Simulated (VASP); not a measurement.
Input of a VASP 6.6.1 run:

File INCAR:

```
PREC = Accurate ; ENCUT = 500
EDIFF = 1E-7 ; ISMEAR = -1
SIGMA = 0.1 ; LREAL = F
LASPH = T ; NELM = 120
ALGO = Normal ; ISIF = 3
LWAVE = F ; LCHARG = F
GGA = PE ; IBRION = 2
NSW = 60 ; EDIFFG = -0.005
GGA_COMPAT = F ; NELMIN = 4
```

KPOINTS

```
regular mesh
0
Gamma
  18 18 18
```

Contents of POSCAR:

```
W
1.0
    0.0000000000      2.0060235071      2.0060235071
    2.0060235071      0.0000000000      2.0060235071
    2.0060235071      2.0060235071      0.0000000000
W
1
Direct
    0.0000000000      0.0000000000      0.0000000000
```

Potentials or basis: VASP PAW PBE potentials, release 64 (W_sv).

Run with:

```sh
$ cat potpaw_PBE.64/W_sv/POTCAR > POTCAR
$ mpirun -np 1 vasp_std > vasp.out
```

Q: Estimate the band gap on the k mesh.

A: Zero (bands 7 and 8 overlap by 3.57 eV).

Q: Estimate the space group after relaxing (to 0.1 Å).

A: Fm-3m (No. 225).

Q: Predict the relaxed cell.

A: a = 2.857 Å, b = 2.857 Å, c = 2.857 Å, α = 60.00°, β = 60.00°, γ = 60.00°.

Q: What does it give for the relaxed volume?

A: 16.48 Å³/atom.

Final structure:
```
W
1.0
     0.00000    2.02000    2.02000
     2.02000    0.00000    2.02000
     2.02000    2.02000    0.00000
W
1
Direct
  0.00000 0.00000 0.00000
```

Caveat: spin-orbit coupling is left out, which moves the levels of the heavy elements.

The PBE cell relaxation behind this took 48 s on one MPI rank of Intel Xeon 8481C. The host was shared with other jobs, which can slow a run.
